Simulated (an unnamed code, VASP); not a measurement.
Br in VASP and in the unnamed code

```
Br
1.0
     2.84553    1.64287    5.72962
    -2.84553    1.64287    5.72962
     0.00000   -3.28574    5.72962
Br
4
Cartesian
  0.0000 0.0000 2.5225
  0.0000 0.0000 14.6663
  0.0000 0.0000 8.5944
  0.0000 0.0000 0.0000
```

Alike in both runs: functional PBE; k mesh 12 × 12 × 12; occupations gaussian, width 0.1 eV; no spin polarisation.

The unnamed code relaxed the structure, and its values are those at the end. VASP's run is a single point on that final structure, the one shown.

```csv
,VASP,unnamed code
version,VASP 6.6.1,unnamed code
potentials or method,"VASP PAW PBE potentials, release 64 (Br)","scalar-relativistic, plane waves, PAW"
plane-wave cutoff (eV),520,420
valence electrons in the cell,28,28
```

|  | VASP | unnamed code | unnamed code less VASP |
| --- | --- | --- | --- |
| gap on the k mesh at the Fermi level (eV) | none | none | - |
| pressure (GPa) | 0.0 | 0.0 | 0.00 |

A gap of «none» marks a metal or a gap that the smearing closes.

Cost of the runs:

- unnamed code: 156 s of wall time on 1 thread of an Arm Neoverse V2, started by `dft run input.yaml --threads 1 --pin off --max-ram 2560MiB --backend cpu --events-out ev --progress --plain --runs-dir out`.

Each run was timed once on a host shared with other jobs, which can slow it. The unnamed code's time covers its whole relaxation, of 6 steps. The unnamed code was a development build.
